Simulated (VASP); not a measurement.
# W (C2/m) in VASP: further runs

Runs on W. Level: LDA. Tasks: single point.

All numbers are computed with VASP 6.6.1; they aren't measurements. Logs are shortened: lines on timing, memory, paths and dates and some standing lists are left out, and cuts for length are marked.

## (1) The cell of the first run

The structure is monoclinic, space group C2/m (No. 12). The conventional cell has a = 3.998 Å, b = 3.973 Å, c = 2.712 Å, α = 90.00°, β = 124.13°, γ = 90.00°. W (site symmetry 2/m) has 12 W at 2.71 to 3.34 Å within 3.6 Å.

## (2) Single point, LDA (engineering shear strain xz -0.2250, normal strain along z +0.1500)

Contents of INCAR:

```
ALGO = Fast
EDIFF = 1E-6
ENCUT = 520
ISIF = 2
ISMEAR = 0
LASPH = T
LCHARG = T
LELF = T
LREAL = F
LVHAR = T
LWAVE = F
NBANDS = 13
NELM = 100
PREC = Accurate
SIGMA = 0.15
```

Contents of KPOINTS:

```
k-points
0
Gamma
  20 20 20
```

Contents of POSCAR:

```
W
1.0
   -0.2234788632      1.9864787842      2.2844506018
    1.7629999210      0.0000000000      2.0609717386
    1.9864787842      1.9864787842     -0.2234788632
W
1
Direct
    0.0000000000      0.0000000000      0.0000000000
```

Potentials or basis: VASP PAW LDA potentials, release 64 (W_sv).

On the command line:

```console
$ cat potpaw_LDA.64/W_sv/POTCAR > POTCAR
$ mpirun -np 1 vasp_std > vasp.out
```

OUTCAR:

```text
EDIFF = 1E-6
   ENCUT = 520
   ISIF = 2
   ISMEAR = 0
   LASPH = T
   LREAL = F
   NELM = 100
   PREC = Accurate

 ion  position               nearest neighbor table
   1  0.000  0.000  0.000-

  LATTYP: Found a base centered monoclinic cell.
 ALAT       =     3.9980198911
 B/A-ratio  =     0.9937313162
 C/A-ratio  =     0.6783740329
 COS(beta)  =    -0.5610090703

  Lattice vectors:

 A1 = (  -1.9864787842,   1.9864787842,   0.2234788632)
 A2 = (  -1.9864787842,  -1.9864787842,   0.2234788632)
 A3 = (   1.7629999210,   0.0000000000,   2.0609717386)

Analysis of symmetry for initial positions (statically):
=====================================================================
 Subroutine PRICEL returns:
 Original cell was already a primitive cell.

 Routine SETGRP: Setting up the symmetry group for a
 base centered monoclinic supercell.

 Subroutine GETGRP returns: Found  4 space group operations
 (whereof  4 operations were pure point group operations)
 out of a pool of  4 trial point group operations.

The static configuration has the point symmetry C_2h.

Analysis of symmetry for dynamics (positions and initial velocities):
=====================================================================
 Subroutine PRICEL returns:
 Original cell was already a primitive cell.

 Routine SETGRP: Setting up the symmetry group for a
 base centered monoclinic supercell.

 Subroutine GETGRP returns: Found  4 space group operations
 (whereof  4 operations were pure point group operations)
 out of a pool of  4 trial point group operations.

The dynamic configuration has the point symmetry C_2h.

 Subroutine INISYM returns: Found  4 space group operations
 (whereof  4 operations are pure point group operations),
 and found     1 'primitive' translations

----------------------------------------------------------------------------------------

                                     Primitive cell

  volume of cell :      17.8309

  direct lattice vectors                    reciprocal lattice vectors
    -0.223478863  1.986478784  2.284450602    -0.229605577  0.251701656  0.196409590
     1.762999921  0.000000000  2.060971739     0.279399558 -0.251701656  0.246203571
     1.986478784  1.986478784 -0.223478863     0.229605577  0.251701656 -0.196409590

  length of vectors
     3.035581545  2.712152877  2.818180037     0.393254589  0.449481963  0.393254589

  position of ions in fractional coordinates (direct lattice)
     0.000000000  0.000000000  0.000000000

  ion indices of the primitive-cell ions
   primitive index   ion index
                 1           1

----------------------------------------------------------------------------------------

 KPOINTS: k-points

Automatic generation of k-mesh.
 Grid dimensions read from file:
 generate k-points for:   20   20   20

 Generating k-lattice:

  Cartesian coordinates                     Fractional coordinates (reciprocal lattice)
    -0.011480279  0.012585083  0.009820480     0.050000000 -0.000000000  0.000000000
     0.013969978 -0.012585083  0.012310179     0.000000000  0.050000000  0.000000000
     0.011480279  0.012585083 -0.009820480     0.000000000  0.000000000  0.050000000

  Length of vectors
     0.019662729  0.022474098  0.019662729

  Shift w.r.t. Gamma in fractional coordinates (k-lattice)
     0.000000000  0.000000000  0.000000000

 Subroutine IBZKPT returns following result:
 ===========================================

 Found   2112 irreducible k-points:

 Following reciprocal coordinates:
            Coordinates               Weight
  0.000000  0.000000  0.000000      1.000000
  0.050000 -0.000000  0.000000      4.000000
  0.100000  0.000000  0.000000      4.000000
  0.150000  0.000000  0.000000      4.000000
  0.200000  0.000000  0.000000      4.000000
  0.250000  0.000000  0.000000      4.000000
[... 16 lines left out ...]
 -0.450000  0.050000 -0.000000      4.000000
 -0.400000  0.050000 -0.000000      4.000000
 [... further k-points ...]
   k-points           NKPTS =   2112   k-points in BZ     NKDIM =   2112   number of bands    NBANDS=     13
   number of dos      NEDOS =    301   number of ions     NIONS =      1
   total plane-waves  NPLWV =  11520
   dimension x,y,z NGX =    24 NGY =   20 NGZ =   24
   dimension x,y,z NGXF=    48 NGYF=   40 NGZF=   48
   ions per type =               1
   NGX,Y,Z   is equivalent  to a cutoff of  13.14, 12.26, 14.16 a.u.
   NGXF,Y,Z  is equivalent  to a cutoff of  26.29, 24.52, 28.32 a.u.
 SYSTEM =  unknown system
   PREC   = accura    normal or accurate (medium, high low for compatibility)
   ISTART =      0    job   : 0-new  1-cont  2-samecut
   ICHARG =      2    charge: 1-file 2-atom 10-const
   ISPIN  =      1    spin polarized calculation?
   LNONCOLLINEAR =      F non collinear calculations
   LSORBIT =      F    spin-orbit coupling
   LASPH  =      T    aspherical Exc in radial PAW
   ENCUT  =  520.0 eV  38.22 Ry    6.18 a.u.   5.64  5.04  5.24*2*pi/ulx,y,z
   NELM   =    100;   NELMIN=  2; NELMDL= -5     # of ELM steps
   EDIFF  = 0.1E-05   stopping-criterion for ELM
   LREAL  =      F    real-space projection
   EDIFFG = 0.1E-04   stopping-criterion for IOM
   NSW    =      0    number of steps for IOM
   IBRION =     -1    ionic relax: 0-MD 1-quasi-New 2-CG
   NFREE  =      0    steps in history (QN), initial steepest desc. (CG)
   ISIF   =      2    stress and relaxation
   ISYM   =      2    0-nonsym 1-usesym 2-fastsym
   POTIM  = 0.5000    time-step for ionic-motion
   TEBEG  =    0.0;   TEEND  =   0.0 temperature during run
   PSTRESS=    0.0 pullay stress
   NELECT =      14.0000    total number of electrons
   NUPDOWN=      -1.0000    fix difference up-down
   EMIN   =  10.00;   EMAX   =-10.00  energy-range for DOS
   EFERMI =   0.00;   METHOD = LEGACY
   ISMEAR =     0;   SIGMA  =   0.15  broadening in eV -4-tet -1-fermi 0-gaus
   EFERMI_NEDOS =   21; number of points for ismear=-14 and -15
   IALGO  =     68    algorithm
   IMIX   =      4    mixing-type and parameters
     AMIX     =   0.40;   BMIX     =  1.00
     AMIX_MAG =   1.60;   BMIX_MAG =  1.00
  volume/ion in A,a.u.               =      17.83       120.33
  Fermi-wavevector in a.u.,A,eV,Ry     =   1.510288  2.854030 31.034463  2.280969
  Thomas-Fermi vector in A             =   2.620497
   LORBIT       =      0    0 simple, 1 ext, 2 COOP (PROOUT), +10 PAW based schemes
   GGA     = CA    functional components
   LHFCALC =     F    Hartree Fock is set to
   AEXX    =    0.0000 exact exchange contribution
   IVDW    =     0    specifies the selected vdW correction
   LEPSILON=     F    determine dielectric tensor
   LRPA    =     F    only Hartree local field effects (RPA)
 non-spin polarized calculation
 RMM-DIIS sequential band-by-band and
 Gauss-broadening in eV      SIGMA  =   0.15
  energy-cutoff  :      520.00
  volume of cell :       17.83
 maximum number of plane-waves:       496
   NGX = 11   NGY = 11   NGZ = 11

 number of electron      14.0000003 magnetization

 Free energy of the ion-electron system (eV)
  ---------------------------------------------------
  ext. energy  EPLUGINS =         0.00000000
  ---------------------------------------------------
  free energy    TOTEN  =       -13.44825768 eV

  energy without entropy =      -13.44020764  energy(sigma->0) =      -13.44423266

 E-fermi :   9.6033     XC(G=0): -13.1424

 val. band max:        9.6031274540   @ k =   0.1500  -0.3000   0.3000
 cond. band min:       9.6038934096   @ k =   0.1000   0.2500   0.0500
 fundamental gap:      0.0007659556
 Fermi energy:         9.6033071790

 k-point     1 :       0.0000    0.0000    0.0000
  band No.  band energies     occupation
      1     -64.1647      2.00000
      2     -28.2972      2.00000
      3     -28.1406      2.00000
      4     -27.8376      2.00000
      5       0.8063      2.00000
      6       6.9042      2.00000
      7       8.2216      2.00000
      8      10.6400      0.00000
      9      11.0825      0.00000
     10      12.8390      0.00000
     11      22.1416      0.00000
     12      23.7905      0.00000
     13      28.4955      0.00000

 k-point     2 :       0.0500   -0.0000    0.0000
  band No.  band energies     occupation
      1     -64.1632      2.00000
      2     -28.3071      2.00000
      3     -28.1509      2.00000
      4     -27.8410      2.00000
      5       0.8936      2.00000
      6       6.9328      2.00000
      7       8.1916      2.00000
      8      10.6593      0.00000
      9      11.0949      0.00000
     10      12.7723      0.00000
     11      22.2797      0.00000
     12      23.7952      0.00000
     13      28.2936      0.00000

 k-point     3 :       0.1000    0.0000    0.0000
  band No.  band energies     occupation
      1     -64.1589      2.00000
      2     -28.3441      2.00000
      3     -28.1728      2.00000
      4     -27.8502      2.00000
      5       1.1484      2.00000
      6       7.0132      2.00000
      7       8.1069      2.00000
      8      10.7065      0.00000
      9      11.1525      0.00000
     10      12.5941      0.00000
     11      22.6466      0.00000
     12      23.7160      0.00000
     13      27.9297      0.00000
[... 305 lines left out ...]
 k-point    23 :      -0.4500    0.0500   -0.0000
  band No.  band energies     occupation
      1     -64.1015      2.00000
      2     -29.0446      2.00000
      3     -28.2062      2.00000
      4     -27.9568      2.00000
      5       4.0336      2.00000
      6       7.7206      2.00000
      7       8.8357      2.00000
      8      10.2265      0.00000
      9      11.8342      0.00000
     10      14.2355      0.00000
     11      17.8901      0.00000
     12      22.8398      0.00000
     13      26.6905      0.00000

 k-point    24 :      -0.4000    0.0500   -0.0000
  band No.  band energies     occupation
      1     -64.1040      2.00000
      2     -29.0133      2.00000
      3     -28.2053      2.00000
      4     -27.9511      2.00000
      5       3.9641      2.00000
      6       7.7167      2.00000
      7       8.4969      2.00000
      8      10.2732      0.00000
      9      11.7984      0.00000
     10      14.0950      0.00000
     11      18.2874      0.00000
     12      23.0438      0.00000
     13      27.1664      0.00000

 [... further k-points ...]

------------------------ aborting loop because EDIFF is reached ----------------------------------------

  FORCE on cell =-STRESS in cart. coord.  units (eV):
  Direction    XX          YY          ZZ          XY          YZ          ZX
  --------------------------------------------------------------------------------------
  -------------------------------------------------------------------------------------
  Total       -3.0538231     -2.6089635     -2.8245252      0.0000000     -0.0000000      0.8805550
  in kB     -274.3979854   -234.4256050   -253.7946762      0.0000000     -0.0000000     79.1213252
  external PRESSURE =    -254.2060889 kB  Pullay stress =       0.0000000 kB

 VOLUME and BASIS-vectors are now :
 -----------------------------------------------------------------------------
  energy-cutoff  :      520.00
  volume of cell :       17.83
      direct lattice vectors                 reciprocal lattice vectors
    -0.223478863  1.986478784  2.284450602    -0.229605577  0.251701656  0.196409590
     1.762999921  0.000000000  2.060971739     0.279399558 -0.251701656  0.246203571
     1.986478784  1.986478784 -0.223478863     0.229605577  0.251701656 -0.196409590

 POSITION                                       TOTAL-FORCE (eV/Angst)
 -----------------------------------------------------------------------------------
      0.00000      0.00000      0.00000         0.000000      0.000000      0.000000
 -----------------------------------------------------------------------------------
    total drift:                                0.000000      0.000000      0.000000

  FREE ENERGIE OF THE ION-ELECTRON SYSTEM (eV)
  ---------------------------------------------------
  free  energy   TOTEN  =       -13.4482576765 eV

  energy  without entropy=      -13.4402076376  energy(sigma->0) =      -13.44423266
```

It took 12 min on 1 thread of Oxide Virtual Turin-like, shared host; peak memory 0.49 GiB.

What came out:

```yaml
Free_energy: -13.4483 eV
Pressure: -25.4 GPa
Band_gap_on_the_k_mesh: zero (bands 7 and 8 overlap by 4.09 eV)
```

Stress tensor (GPa, compression positive):
```
-27.44   0.00   7.91
  0.00 -23.44   0.00
  7.91   0.00 -25.38
```

Caveat: the cell differs from its parent crystal (engineering shear strain xz -0.2250, normal strain along z +0.1500); the cell stands under tension; spin-orbit coupling is left out, which moves the levels of the heavy elements.

## (3) Single point, LDA (engineering shear strain xz -0.1500, normal strain along z +0.1500)

Contents of INCAR:

```
SYSTEM = W
PREC = Accurate ; ENCUT = 520
EDIFF = 1E-7 ; ISMEAR = 0
SIGMA = 0.15 ; LREAL = .False.
LASPH = .True. ; NELM = 100
ALGO = Fast ; ISIF = 2
LWAVE = .False. ; LCHARG = .False.
GGA = CA ; NBANDS = 13
```

Contents of KPOINTS:

```
regular mesh
0
Gamma
  20 20 20
  0 0 0
```

Contents of POSCAR:

```
W
1.0
   -0.1489859088      1.9864787842      2.2844506018
    1.8374928754      0.0000000000      2.1354646930
    1.9864787842      1.9864787842     -0.1489859088
W
1
Direct
    0.0000000000      0.0000000000      0.0000000000
```

Potentials or basis: VASP PAW LDA potentials, release 64 (W_sv).

On the command line:

```console
$ cat potpaw_LDA.64/W_sv/POTCAR > POTCAR
$ mpirun -np 1 vasp_std > vasp.out
```

OUTCAR:

```text
SYSTEM = W
   PREC = Accurate
   ENCUT = 520
   EDIFF = 1E-7
   ISMEAR = 0
   LREAL = .False.
   LASPH = .True.
   NELM = 100
   ISIF = 2
   GGA = CA

 ion  position               nearest neighbor table
   1  0.000  0.000  0.000-

  LATTYP: Found a base centered monoclinic cell.
 ALAT       =     3.9841158422
 B/A-ratio  =     0.9971993099
 C/A-ratio  =     0.7071067812
 COS(beta)  =    -0.5937235932

  Lattice vectors:

 A1 = (  -1.9864787842,   1.9864787842,   0.1489859088)
 A2 = (  -1.9864787842,  -1.9864787842,   0.1489859088)
 A3 = (   1.8374928754,   0.0000000000,   2.1354646930)

Analysis of symmetry for initial positions (statically):
=====================================================================
 Subroutine PRICEL returns:
 Original cell was already a primitive cell.

 Routine SETGRP: Setting up the symmetry group for a
 base centered monoclinic supercell.

 Subroutine GETGRP returns: Found  4 space group operations
 (whereof  4 operations were pure point group operations)
[... 169 lines left out ...]

 k-point     1 :       0.0000    0.0000    0.0000
  band No.  band energies     occupation
      1     -64.2702      2.00000
      2     -28.3731      2.00000
      3     -28.2196      2.00000
      4     -28.0671      2.00000
      5       0.7436      2.00000
      6       7.1699      2.00000
      7       8.6794      2.00000
      8       9.9742      0.00000
      9      10.5436      0.00000
     10      12.6361      0.00000
     11      22.1292      0.00000
     12      24.0120      0.00000
     13      28.1552      0.00000
[... 354 lines left out ...]
  band No.  band energies     occupation
      1     -64.2069      2.00000
      2     -29.0966      2.00000
      3     -28.3387      2.00000
      4     -28.1567      2.00000
      5       3.9802      2.00000
      6       7.8390      2.00000
      7       8.5807      2.00000
      8       9.7740      0.00605
      9      12.0708      0.00000
     10      13.8700      0.00000
     11      18.4580      0.00000
     12      22.5006      0.00000
     13      27.2735      0.00000

 [... further k-points ...]

------------------------ aborting loop because EDIFF is reached ----------------------------------------

  FORCE on cell =-STRESS in cart. coord.  units (eV):
  Direction    XX          YY          ZZ          XY          YZ          ZX
  --------------------------------------------------------------------------------------
  -------------------------------------------------------------------------------------
  Total       -3.6651592     -3.0581281     -3.0792183      0.0000000     -0.0000000      0.2381476
  in kB     -327.3054774   -273.0964823   -274.9798732      0.0000000     -0.0000000     21.2670235
  external PRESSURE =    -291.7939443 kB  Pullay stress =       0.0000000 kB

 VOLUME and BASIS-vectors are now :
 -----------------------------------------------------------------------------
  energy-cutoff  :      520.00
  volume of cell :       17.94
      direct lattice vectors                 reciprocal lattice vectors
    -0.148985909  1.986478784  2.284450602    -0.236442845  0.251701656  0.203450820
     1.837492875  0.000000000  2.135464693     0.269434870 -0.251701656  0.236442845
     1.986478784  1.986478784 -0.148985909     0.236442845  0.251701656 -0.203450820

 POSITION                                       TOTAL-FORCE (eV/Angst)
 -----------------------------------------------------------------------------------
      0.00000      0.00000      0.00000         0.000000      0.000000      0.000000
 -----------------------------------------------------------------------------------
    total drift:                               -0.000000      0.000000      0.000000

  FREE ENERGIE OF THE ION-ELECTRON SYSTEM (eV)
  ---------------------------------------------------
  free  energy   TOTEN  =       -13.4659674531 eV

  energy  without entropy=      -13.4575568671  energy(sigma->0) =      -13.46176216
```

stdout:

```text
POSCAR found type information on POSCAR W
 POSCAR found :  1 types and       1 ions
 scaLAPACK will be used
 LDA part: xc-table for (Slater(with rela. corr.)+CA(PZ))
 , standard interpolation
 POSCAR, INCAR and KPOINTS ok, starting setup
 FFT: planning ... GRIDC
[... 17 lines left out ...]
WARNING in EDDRMM: call to ZHEGV failed, returncode =   8  4     13
WARNING in EDDRMM: call to ZHEGV failed, returncode =   8  4     12
WARNING in EDDRMM: call to ZHEGV failed, returncode =   8  4     11
WARNING in EDDRMM: call to ZHEGV failed, returncode =   8  4     13
WARNING in EDDRMM: call to ZHEGV failed, returncode =   6  3     13
WARNING in EDDRMM: call to ZHEGV failed, returncode =   8  4     13
WARNING in EDDRMM: call to ZHEGV failed, returncode =   6  3     13
WARNING in EDDRMM: call to ZHEGV failed, returncode =   8  4     12
WARNING in EDDRMM: call to ZHEGV failed, returncode =   8  4     13
WARNING in EDDRMM: call to ZHEGV failed, returncode =   8  4     12
```

It took 13 min on 1 thread of Oxide Virtual Turin-like, shared host; peak memory 0.49 GiB.

What came out:

* Free energy: -13.4660 eV
* Pressure: -29.2 GPa
* Band gap on the k mesh: zero (bands 7 and 8 overlap by 4.13 eV)

Caveat: the cell differs from its parent crystal (engineering shear strain xz -0.1500, normal strain along z +0.1500); the stress differs along the axes, from -33 to -27 GPa; spin-orbit coupling is left out, which moves the levels of the heavy elements.
